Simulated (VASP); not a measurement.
Here is a VASP 6.6.1 calculation.

File INCAR:

```
ALGO = Normal
EDIFF = 1E-6
ENCUT = 500
GGA = CA
GGA_COMPAT = False
ISIF = 2
ISMEAR = 0
LASPH = True
LCHARG = False
LREAL = False
LWAVE = False
NBANDS = 15
NELM = 120
PREC = Accurate
SIGMA = 0.05
```

KPOINTS

```
k-points
0
Gamma
  8 8 8
```

The input POSCAR:

```
RbCl
1.0
    0.0000000000      3.1885412233      3.1885412233
    3.1885412233      0.0000000000      3.1885412233
    3.1885412233      3.1885412233      0.0000000000
Rb Cl
1 1
Direct
    0.0000000000      0.0000000000      0.0000000000
    0.5000000000      0.5000000000      0.5000000000
```

Potentials or basis: VASP PAW LDA potentials, release 64 (Rb_sv, Cl).

Run with:

```console
$ cat potpaw_LDA.64/Rb_sv/POTCAR potpaw_LDA.64/Cl/POTCAR > POTCAR
$ mpirun -np 1 vasp_std > vasp.out
```

Q: What does it give for the pressure?

A: 0.0 GPa.

Q: What does it give for the band gap on the k mesh?

A: 4.86 eV.

A k mesh can miss the band edges.

The LDA single point behind this (2 atoms in its input) took 61 s of wall time on one MPI rank of Intel Xeon 8259CL. The host was shared with other jobs, which can slow a run.
